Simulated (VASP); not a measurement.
# Ge (Fd-3m) in VASP: single point with PBE

Aim: the single point of Ge with PBE.

All numbers are computed with VASP 6.6.1; they aren't measurements. Logs are shortened: lines on timing, memory, paths and dates and some standing lists are left out, and cuts for length are marked.

## (1) The cell of the first run

The structure is cubic, space group Fd-3m (No. 227). Conventional cell: a = 5.762 Å, b = 5.762 Å, c = 5.762 Å, α = 90.00°, β = 90.00°, γ = 90.00°. Ge (site symmetry -43m) has 4 Ge at 2.49 Å within 3.3 Å.

## (2) Single point, PBE

POSCAR

```
Ge
1.0
    0.0000000000      2.8807770254      2.8807770254
    2.8807770254      0.0000000000      2.8807770254
    2.8807770254      2.8807770254      0.0000000000
Ge
2
Direct
    0.0000000000      0.0000000000      0.0000000000
    0.2500000000      0.2500000000      0.2500000000
```

INCAR.step1

```
SYSTEM = Ge
  PREC = Accurate
  ENCUT = 410
  EDIFF = 1E-6
  ISMEAR = 0
  SIGMA = 0.1
  LREAL = .FALSE.
  LASPH = .TRUE.
  NELM = 120
  ALGO = Normal
  ISIF = 2
  LWAVE = .FALSE.
  LCHARG = .TRUE.
  GGA = PE
  NBANDS = 21
  GGA_COMPAT = .FALSE.
  NEDOS = 2001
  LORBIT = 11
```

KPOINTS.step1

```
Automatic mesh
0
G
  12 12 12
  0 0 0
```

INCAR.step2

```
SYSTEM = Ge
  PREC = Accurate
  ENCUT = 410
  EDIFF = 1E-6
  ISMEAR = -5
  SIGMA = 0.1
  LREAL = .FALSE.
  LASPH = .TRUE.
  NELM = 120
  ALGO = Normal
  ISIF = 2
  LWAVE = .FALSE.
  LCHARG = .FALSE.
  GGA = PE
  LORBIT = 10
  NBANDS = 21
  NEDOS = 1001
  ICHARG = 11
  GGA_COMPAT = .FALSE.
```

KPOINTS.step2

```
Automatic mesh
0
G
  18 18 18
  0 0 0
```

Potentials or basis: VASP PAW PBE potentials, release 64 (Ge_d).

Started as:

```console
cat potpaw_PBE.64/Ge_d/POTCAR > POTCAR
cp INCAR.step1 INCAR
cp KPOINTS.step1 KPOINTS
mpirun -np 1 vasp_std > vasp.out
cp INCAR.step2 INCAR
cp KPOINTS.step2 KPOINTS
mpirun -np 1 vasp_std > vasp.out
```

OUTCAR:

```text
SYSTEM = Ge
   PREC = Accurate
   ENCUT = 410
   EDIFF = 1E-6
   ISMEAR = -5
   LREAL = .FALSE.
   LASPH = .TRUE.
   NELM = 120
   ISIF = 2
   GGA = PE
   LORBIT = 10
   ICHARG = 11

 ion  position               nearest neighbor table
   1  0.000  0.000  0.000-   2 2.49   2 2.49   2 2.49   2 2.49
   2  0.250  0.250  0.250-   1 2.49   1 2.49   1 2.49   1 2.49

  LATTYP: Found a face centered cubic cell.
 ALAT       =     5.7615540508

  Lattice vectors:

 A1 = (   0.0000000000,   2.8807770254,   2.8807770254)
 A2 = (   2.8807770254,   0.0000000000,   2.8807770254)
 A3 = (   2.8807770254,   2.8807770254,   0.0000000000)

Analysis of symmetry for initial positions (statically):
=====================================================================
 Subroutine PRICEL returns:
 Original cell was already a primitive cell.

 Routine SETGRP: Setting up the symmetry group for a
 face centered cubic supercell.

 Subroutine GETGRP returns: Found 48 space group operations
 (whereof 24 operations were pure point group operations)
 out of a pool of 48 trial point group operations.

The static configuration has the point symmetry T_d .
 The point group associated with its full space group is O_h .

Analysis of symmetry for dynamics (positions and initial velocities):
=====================================================================
 Subroutine PRICEL returns:
 Original cell was already a primitive cell.

 Routine SETGRP: Setting up the symmetry group for a
 face centered cubic supercell.

 Subroutine GETGRP returns: Found 48 space group operations
 (whereof 24 operations were pure point group operations)
 out of a pool of 48 trial point group operations.

The dynamic configuration has the point symmetry T_d .
 The point group associated with its full space group is O_h .

 Subroutine INISYM returns: Found 48 space group operations
 (whereof 24 operations are pure point group operations),
 and found     1 'primitive' translations

----------------------------------------------------------------------------------------

                                     Primitive cell

  volume of cell :      47.8144

  direct lattice vectors                    reciprocal lattice vectors
     0.000000000  2.880777025  2.880777025    -0.173564283  0.173564283  0.173564283
     2.880777025  0.000000000  2.880777025     0.173564283 -0.173564283  0.173564283
     2.880777025  2.880777025  0.000000000     0.173564283  0.173564283 -0.173564283

  length of vectors
     4.074033939  4.074033939  4.074033939     0.300622157  0.300622157  0.300622157

  position of ions in fractional coordinates (direct lattice)
     0.000000000  0.000000000  0.000000000
     0.250000000  0.250000000  0.250000000

  ion indices of the primitive-cell ions
   primitive index   ion index
                 1           1
                 2           2

----------------------------------------------------------------------------------------

 KPOINTS: Automatic mesh

Automatic generation of k-mesh.
 Grid dimensions read from file:
 generate k-points for:   18   18   18

 Generating k-lattice:

  Cartesian coordinates                     Fractional coordinates (reciprocal lattice)
    -0.009642460  0.009642460  0.009642460     0.055555556  0.000000000  0.000000000
     0.009642460 -0.009642460  0.009642460     0.000000000  0.055555556  0.000000000
     0.009642460  0.009642460 -0.009642460     0.000000000  0.000000000  0.055555556

  Length of vectors
     0.016701231  0.016701231  0.016701231

  Shift w.r.t. Gamma in fractional coordinates (k-lattice)
     0.000000000  0.000000000  0.000000000

 TETIRR: Found    806 inequivalent tetrahedra from    34992

 Subroutine IBZKPT returns following result:
 ===========================================

 Found    195 irreducible k-points:

 Following reciprocal coordinates:
            Coordinates               Weight
  0.000000  0.000000  0.000000      1.000000
  0.055556  0.000000  0.000000      8.000000
  0.111111  0.000000  0.000000      8.000000
  0.166667  0.000000  0.000000      8.000000
  0.222222  0.000000  0.000000      8.000000
  0.277778  0.000000  0.000000      8.000000
[... 16 lines left out ...]
 -0.277778  0.055556  0.000000     24.000000
 -0.222222  0.055556  0.000000     24.000000
 [... further k-points ...]
   k-points           NKPTS =    195   k-points in BZ     NKDIM =    195   number of bands    NBANDS=     21
   number of dos      NEDOS =   1001   number of ions     NIONS =      2
   total plane-waves  NPLWV =  21952
   dimension x,y,z NGX =    28 NGY =   28 NGZ =   28
   dimension x,y,z NGXF=    56 NGYF=   56 NGZF=   56
   ions per type =               2
   NGX,Y,Z   is equivalent  to a cutoff of  11.43, 11.43, 11.43 a.u.
   NGXF,Y,Z  is equivalent  to a cutoff of  22.85, 22.85, 22.85 a.u.
 SYSTEM =  Ge
   PREC   = accura    normal or accurate (medium, high low for compatibility)
   ISTART =      0    job   : 0-new  1-cont  2-samecut
   ICHARG =     11    charge: 1-file 2-atom 10-const
   ISPIN  =      1    spin polarized calculation?
   LNONCOLLINEAR =      F non collinear calculations
   LSORBIT =      F    spin-orbit coupling
   LASPH  =      T    aspherical Exc in radial PAW
   ENCUT  =  410.0 eV  30.13 Ry    5.49 a.u.   6.73  6.73  6.73*2*pi/ulx,y,z
   NELM   =    120;   NELMIN=  2; NELMDL=  0     # of ELM steps
   EDIFF  = 0.1E-05   stopping-criterion for ELM
   LREAL  =      F    real-space projection
   EDIFFG = 0.1E-04   stopping-criterion for IOM
   NSW    =      0    number of steps for IOM
   IBRION =     -1    ionic relax: 0-MD 1-quasi-New 2-CG
   NFREE  =      0    steps in history (QN), initial steepest desc. (CG)
   ISIF   =      2    stress and relaxation
   ISYM   =      2    0-nonsym 1-usesym 2-fastsym
   POTIM  = 0.5000    time-step for ionic-motion
   TEBEG  =    0.0;   TEEND  =   0.0 temperature during run
   PSTRESS=    0.0 pullay stress
   NELECT =      28.0000    total number of electrons
   NUPDOWN=      -1.0000    fix difference up-down
   EMIN   =  10.00;   EMAX   =-10.00  energy-range for DOS
   EFERMI =   0.00;   METHOD = LEGACY
   ISMEAR =    -5;   SIGMA  =   0.10  broadening in eV -4-tet -1-fermi 0-gaus
   EFERMI_NEDOS =   21; number of points for ismear=-14 and -15
   IALGO  =     38    algorithm
   IMIX   =      4    mixing-type and parameters
     AMIX     =   0.40;   BMIX     =  1.00
     AMIX_MAG =   1.60;   BMIX_MAG =  1.00
  volume/ion in A,a.u.               =      23.91       161.33
  Fermi-wavevector in a.u.,A,eV,Ry     =   1.369645  2.588253 25.523524  1.875926
  Thomas-Fermi vector in A             =   2.495501
   LORBIT       =     10    0 simple, 1 ext, 2 COOP (PROOUT), +10 PAW based schemes
   GGA     = PE    functional components
   LHFCALC =     F    Hartree Fock is set to
   AEXX    =    0.0000 exact exchange contribution
   IVDW    =     0    specifies the selected vdW correction
   LEPSILON=     F    determine dielectric tensor
   LRPA    =     F    only Hartree local field effects (RPA)
 non-spin polarized calculation
 Fermi weights with tetrahedron method with Bloechl corrections
  energy-cutoff  :      410.00
  volume of cell :       47.81
 maximum number of plane-waves:       934

 number of electron      27.9999983 magnetization

 Free energy of the ion-electron system (eV)
  ---------------------------------------------------
  ext. energy  EPLUGINS =         0.00000000
  ---------------------------------------------------
  free energy    TOTEN  =        -9.03795517 eV

  energy without entropy =       -9.03795517  energy(sigma->0) =       -9.03795517

 E-fermi :   4.4731     XC(G=0):  -9.6689

 val. band max:        4.4714150746   @ k =   0.0000   0.0000   0.0000
 cond. band min:       4.4714166682   @ k =   0.0000   0.0000   0.0000
 fundamental gap:      0.0000015937
 Fermi energy:         4.4730838605

 k-point     1 :       0.0000    0.0000    0.0000
  band No.  band energies     occupation
      1     -20.2665      2.00000
      2     -20.2665      2.00000
      3     -20.2665      2.00000
      4     -20.2341      2.00000
      5     -20.2341      2.00000
      6     -20.0520      2.00000
[... 13 lines left out ...]
     20      13.8132      0.00000
     21      13.8132      0.00000

 k-point     2 :       0.0556    0.0000    0.0000
  band No.  band energies     occupation
      1     -20.2684      2.00000
      2     -20.2684      2.00000
      3     -20.2662      2.00000
      4     -20.2320      2.00000
      5     -20.2320      2.00000
      6     -20.0556      2.00000
[... 13 lines left out ...]
     20      13.5175      0.00000
     21      13.5175      0.00000

 k-point     3 :       0.1111    0.0000    0.0000
  band No.  band energies     occupation
      1     -20.2724      2.00000
      2     -20.2724      2.00000
      3     -20.2647      2.00000
      4     -20.2264      2.00000
      5     -20.2264      2.00000
      6     -20.0615      2.00000
[... 13 lines left out ...]
     20      13.0683      0.00000
     21      13.0683      0.00000

 k-point     4 :       0.1667    0.0000    0.0000
  band No.  band energies     occupation
      1     -20.2767      2.00000
      2     -20.2767      2.00000
      3     -20.2627      2.00000
      4     -20.2196      2.00000
      5     -20.2196      2.00000
      6     -20.0675      2.00000
[... 13 lines left out ...]
     20      12.7526      0.00000
     21      12.7526      0.00000

 k-point     5 :       0.2222    0.0000    0.0000
  band No.  band energies     occupation
      1     -20.2806      2.00000
      2     -20.2806      2.00000
      3     -20.2604      2.00000
      4     -20.2129      2.00000
      5     -20.2129      2.00000
      6     -20.0729      2.00000
[... 13 lines left out ...]
     20      12.6642      0.00000
     21      12.6642      0.00000
[... 382 lines left out ...]
     20      13.7583      0.00000
     21      15.0889      0.00000

 k-point    22 :      -0.3333    0.0556    0.0000
  band No.  band energies     occupation
      1     -20.2883      2.00000
      2     -20.2870      2.00000
      3     -20.2515      2.00000
      4     -20.2035      2.00000
      5     -20.1970      2.00000
      6     -20.0869      2.00000
[... 13 lines left out ...]
     20      13.0213      0.00000
     21      14.3107      0.00000

 k-point    23 :      -0.2778    0.0556    0.0000
  band No.  band energies     occupation
      1     -20.2868      2.00000
      2     -20.2844      2.00000
      3     -20.2548      2.00000
      4     -20.2076      2.00000
      5     -20.2006      2.00000
      6     -20.0849      2.00000
[... 13 lines left out ...]
     20      12.5019      0.00000
     21      13.6972      0.00000

 k-point    24 :      -0.2222    0.0556    0.0000
  band No.  band energies     occupation
      1     -20.2843      2.00000
      2     -20.2808      2.00000
      3     -20.2584      2.00000
      4     -20.2128      2.00000
      5     -20.2060      2.00000
      6     -20.0811      2.00000
[... 13 lines left out ...]
     20      12.4884      0.00000
     21      13.3094      0.00000

 [... further k-points ...]
[... 5 lines left out ...]
  --------------------------------------------------------------------------------------
  -------------------------------------------------------------------------------------
  Total       -0.2023188     -0.2023188     -0.2023188     -0.0000000      0.0000000     -0.0000000
  in kB       -6.7793461     -6.7793461     -6.7793461     -0.0000000      0.0000000     -0.0000000
  external PRESSURE =      -6.7793461 kB  Pullay stress =       0.0000000 kB

 VOLUME and BASIS-vectors are now :
 -----------------------------------------------------------------------------
  energy-cutoff  :      410.00
  volume of cell :       47.81
      direct lattice vectors                 reciprocal lattice vectors
     0.000000000  2.880777025  2.880777025    -0.173564283  0.173564283  0.173564283
     2.880777025  0.000000000  2.880777025     0.173564283 -0.173564283  0.173564283
     2.880777025  2.880777025  0.000000000     0.173564283  0.173564283 -0.173564283

 POSITION                                       TOTAL-FORCE (eV/Angst)
 -----------------------------------------------------------------------------------
      0.00000      0.00000      0.00000        -0.000000     -0.000000     -0.000000
      1.44039      1.44039      1.44039         0.000000      0.000000      0.000000
 -----------------------------------------------------------------------------------
    total drift:                                0.000000      0.000000     -0.000000

  FREE ENERGIE OF THE ION-ELECTRON SYSTEM (eV)
  ---------------------------------------------------
  free  energy   TOTEN  =        -9.0379551744 eV

  energy  without entropy=       -9.0379551744  energy(sigma->0) =       -9.03795517

 total charge

# of ion       s       p       d       tot
------------------------------------------
    1        1.136   1.209  10.015  12.361
    2        1.136   1.209  10.015  12.361
--------------------------------------------------
tot          2.273   2.417  20.031  24.721
```

Run time: 2.9 min. Hardware: 1 thread of Intel Xeon 8481C, shared host; peak memory 0.22 GiB.

Results:

```yaml
Valence_electrons_inside_the_program's_atomic_spheres: Ge 12.36
```

Levels at points of the mesh, in eV from the Fermi level:
| k point | band 12 | band 13 | band 14 | band 15 | band 16 | band 17 |
| --- | --- | --- | --- | --- | --- | --- |
| (0.00, 0.00, 0.00) | -0.45 | 0.00 | 0.00 | 0.00 | 2.53 | 2.53 |
| (0.50, 0.00, 0.00) | -7.36 | -1.32 | -1.32 | 0.03 | 3.72 | 3.72 |
| (0.50, 0.50, 0.00) | -8.69 | -2.89 | -2.89 | 0.82 | 0.82 | 9.07 |
